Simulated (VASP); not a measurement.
Here is a VASP 6.6.1 calculation.

INCAR

```
SYSTEM = Pd
PREC = Accurate
ENCUT = 400
EDIFF = 1E-6
ISMEAR = -1
SIGMA = 0.1
LREAL = .False.
LASPH = .True.
NELM = 200
ALGO = Normal
ISIF = 2
LWAVE = .False.
LCHARG = .False.
LMAXMIX = 4
LDAU = .True.
LDAUTYPE = 2
LDAUL = 2
LDAUU = 2
LDAUJ = 0
LDAUPRINT = 1
GGA = PE
NBANDS = 28
GGA_COMPAT = .False.
NELMDL = -8
```

Contents of KPOINTS:

```
regular mesh
0
Gamma
  8 8 1
  0 0 0
```

POSCAR

```
Pd
1.0
    2.7860010000      0.0000000000      0.0000000000
   -1.3930000000      2.4127470000      0.0000000000
    0.0000000000      0.0000000000     19.8242800000
Pd
4
Direct
    0.0000000000      0.0000000000      0.3278810000
    0.3333330000      0.6666670000      0.4426270000
    0.6666670000      0.3333330000      0.5573730000
    0.0000000000      0.0000000000      0.6721190000
```

Potentials or basis: VASP PAW PBE potentials, release 64 (Pd).

Command:

```bash
$ cat potpaw_PBE.64/Pd/POTCAR > POTCAR
$ mpirun -np 1 vasp_std > vasp.out
```

Task: What does it give for the band gap on the k mesh?

Result: Zero (bands 20 and 21 overlap by 0.87 eV).

Task: What does it give for the largest force?

Result: 0.107 eV/Å.

Forces in eV/Å, atoms in the order of the input:
```
Pd   0.000  0.000  0.054
Pd   0.000  0.000  0.107
Pd   0.000  0.000 -0.107
Pd   0.000  0.000 -0.054
```

Caveat: there is no dipole correction, which matters where the two faces differ; U without spin polarisation on a metal has little footing; the U is typed as a test and isn't derived for this compound.

The PBE+U single point behind this (4 atoms in its input) needed 34 s of wall time on one MPI rank of Intel Xeon 8481C. The host was shared with other jobs, which can slow a run.
